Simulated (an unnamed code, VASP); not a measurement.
## Zn2C: VASP beside the unnamed code

Contents of INCAR:

```
  PREC = Accurate
  ENCUT = 520
  EDIFF = 1E-6
  ISMEAR = 0
  SIGMA = 0.1
  LREAL = F
  LASPH = T
  NELM = 150
  ALGO = Normal
  ISIF = 2
  LWAVE = F
  LCHARG = F
  ISPIN = 2
  MAGMOM = 0 0 1
  LORBIT = 11
  LDIPOL = T
  IDIPOL = 3
  DIPOL = 0.5 0.5 0.500
  GGA = PE
  NBANDS = 25
```

Contents of KPOINTS:

```
Automatic mesh
0
Gamma
  6 6 1
```

File POSCAR:

```
Zn2C
1.0
    4.4011840000      0.0000000000      0.0000000000
   -2.2005920000      3.8115370000      0.0000000000
    0.0000000000      0.0000000000     17.0000000000
Zn C
2 1
Direct
    0.0000000000      0.0000000000      0.5687904000
    0.0000000000      0.0000000000      0.4312096000
    0.0000000000      0.0000000000      0.5000000000
```

Input for the unnamed code:

```yaml
crystal:
  lattice:
    - [4.401184, 0.0, 0.0]
    - [-2.200592, 3.811537, 0.0]
    - [0.0, 0.0, 17.0]
  atoms:
    - { symbol: Zn, position: [0.0, 0.0, 0.5687904] }
    - { symbol: Zn, position: [0.0, 0.0, 0.4312096] }
    - { symbol: C, position: [0.0, 0.0, 0.5], spin: 1.0 }
  periodic: [true, true, false]
basis:
  ecutwfc: 420
kpoints:
  mp_grid: { grid: [6, 6, 1] }
hamiltonian:
  xc: pbe
scf:
  occupations: { method: gaussian, width: 0.1 }
  lower_state_search: "off"
output:
  forces: true
  stress: true
  eigenvalues: true
  populations: true
magnetization:
  spin_polarized: true
```

Alike in both runs: task single point; functional PBE; k mesh 6 × 6 × 1; occupations gaussian, width 0.1 eV; collinear spin.

|  | VASP | unnamed code |
| --- | --- | --- |
| version | VASP 6.6.1 | unnamed code |
| potentials or method | VASP PAW PBE potentials, release 64 (Zn, C) | scalar-relativistic, plane waves, PAW |
| plane-wave cutoff (eV) | 520 | 420 |
| valence electrons in the cell | 28 | 28 |

VASP gave:

```
gap on the k mesh at the Fermi level (eV) : none
rms of the force components (eV/Å)        : 32.955
net moment per atom (μB)                  : 0.00
```

Which values does the unnamed code return?

gap on the k mesh at the Fermi level (eV): none; rms of the force components (eV/Å): 29.279; net moment per atom (μB): 0.00.

Atom by atom the forces differ by 3.676 eV/Å (rms over components). A gap of «none» marks a metal or a gap that the smearing closes. The unnamed code's warnings: seeded moment not kept, slab cell height set.

Run times:

- unnamed code: 23 s of wall time on 1 thread of an Arm Neoverse V1, started by `dft run input.yaml --threads 1 --pin off --max-ram 2048MiB --backend cpu --events-out ev --progress --plain --runs-dir out`.

Each time is that of a single run on a host shared with other jobs, which can slow it. A time includes anything else that the run computed. The unnamed code was a development build. These times show the scale of the cost.
